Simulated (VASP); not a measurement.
Input of a VASP 6.6.1 run:

The input INCAR:

```
ALGO = Normal
EDIFF = 1E-7
EDIFFG = -0.025
ENCUT = 520
GGA = PE
IBRION = 2
ISIF = 2
ISMEAR = 0
LASPH = True
LCHARG = False
LREAL = Auto
LUSENCCL = False
LWAVE = False
NELECT = 642.0
NELM = 60
NSW = 65
PREC = Accurate
SIGMA = 0.01
```

Contents of KPOINTS:

```
k-points
0
Gamma
  1 1 1
```

Contents of POSCAR:

```
Ga36N35
1.0
    4.8275562240     -8.3615726561      0.0000000000
    4.8275562238      8.3615726562      0.0000000000
    0.0000000000      0.0000000000     10.4863368189
Ga N
36 35
Direct
    0.7777777778      0.2222222222      0.2403094545
    0.7777777778      0.2222222222      0.7509607992
    0.4439975979      0.2230416105      0.2490873428
    0.4444116662      0.2228364334      0.7498277101
    0.1123773460      0.2230416105      0.2490873428
    0.1117581006      0.2228364334      0.7498277101
    0.7769583895      0.5560024021      0.2490873428
    0.7771635666      0.5555883338      0.7498277101
    0.4444444444      0.5555555556      0.2491342125
    0.4444444444      0.5555555556      0.7504175088
    0.1123773460      0.5560024021      0.2490873428
    0.1117581006      0.5555883338      0.7498277101
    0.7769583895      0.8876226540      0.2490873428
    0.7771635666      0.8882418994      0.7498277101
    0.4439975979      0.8876226540      0.2490873428
    0.4444116662      0.8882418994      0.7498277101
    0.1111111111      0.8888888889      0.2492328588
    0.1111111111      0.8888888889      0.7504573040
    0.5534734068      0.1100700367      0.5006778420
    0.5551112124      0.1108889395      0.9988012810
    0.2216022720      0.1098712107      0.5008374959
    0.2220926949      0.1108520566      0.9994392994
    0.8899299633      0.1100700367      0.5006778420
    0.8891110605      0.1108889395      0.9988012810
    0.5549932643      0.4450067357      0.5007959291
    0.5555510561      0.4444489439      0.9994690273
    0.2233468047      0.4450067357      0.5007959291
    0.2222312211      0.4444489439      0.9994690273
    0.8899299633      0.4465265932      0.5006778420
    0.8891110605      0.4448887876      0.9988012810
    0.5549932643      0.7766531953      0.5007959291
    0.5555510561      0.7777687789      0.9994690273
    0.2216022720      0.7783977280      0.5008374959
    0.2220926949      0.7779073051      0.9994392994
    0.8901287893      0.7783977280      0.5008374959
    0.8891479434      0.7779073051      0.9994392994
    0.7777777778      0.2222222222      0.9388636692
    0.4458259291      0.2226699820      0.4377483729
    0.4446937885      0.2218023156      0.9378991038
    0.1101773863      0.2226699820      0.4377483729
    0.1104418604      0.2218023156      0.9378991038
    0.7773300180      0.5541740709      0.4377483729
    0.7781976844      0.5553062115      0.9378991038
    0.4444444444      0.5555555556      0.4375771112
    0.4444444444      0.5555555556      0.9380616614
    0.1101773863      0.5541740709      0.4377483729
    0.1104418604      0.5553062115      0.9378991038
    0.7773300180      0.8898226137      0.4377483729
    0.7781976844      0.8895581396      0.9378991038
    0.4458259291      0.8898226137      0.4377483729
    0.4446937885      0.8895581396      0.9378991038
    0.1111111111      0.8888888889      0.4376063456
    0.1111111111      0.8888888889      0.9380615071
    0.5557212064      0.1111939365      0.1892981749
    0.5565730873      0.1116198770      0.6870382367
    0.2222863907      0.1112394481      0.1878661415
    0.2222366716      0.1111400099      0.6880164765
    0.8888060635      0.1111939365      0.1892981749
    0.8883801230      0.1116198770      0.6870382367
    0.5555898511      0.4444101489      0.1877041978
    0.5554939285      0.4445060715      0.6880591718
    0.2221536311      0.4444101489      0.1877041978
    0.2223454764      0.4445060715      0.6880591718
    0.8888060635      0.4442787936      0.1892981749
    0.8883801230      0.4434269127      0.6870382367
    0.5555898511      0.7778463689      0.1877041978
    0.5554939285      0.7776545236      0.6880591718
    0.2222863907      0.7777136093      0.1878661415
    0.2222366716      0.7777633284      0.6880164765
    0.8887605519      0.7777136093      0.1878661415
    0.8888599901      0.7777633284      0.6880164765
```

Potentials or basis: VASP PAW PBE potentials, release 64 (Ga_d, N).

Launch:

```console
$ cat potpaw_PBE.64/Ga_d/POTCAR potpaw_PBE.64/N/POTCAR > POTCAR
$ mpirun -np 1 vasp_gam > vasp.out
```

Q: Estimate the energy gained by relaxing.

A: 0.0 meV/atom.

The path:
```tsv
step	energy change (eV)	largest force (eV/Å)	pressure (GPa)
1	0.0000	0.0555	-1.83
2	-0.0009	0.0159	-1.82
```

Caveat: the k points lie up to 0.75 Å⁻¹ apart; the cell carries a net charge on a neutralising background, which shifts energy and pressure; the cell differs from its parent crystal (atoms taken out); the cell is charged against a uniform background, so pressure and absolute levels hang on convention.

The PBE relaxation behind this (71 atoms in its input) needed 4.9 min on one NVIDIA H100 GPU, with one MPI rank of AMD EPYC 7R13 (Zen 3). The host and GPU were shared with other jobs.
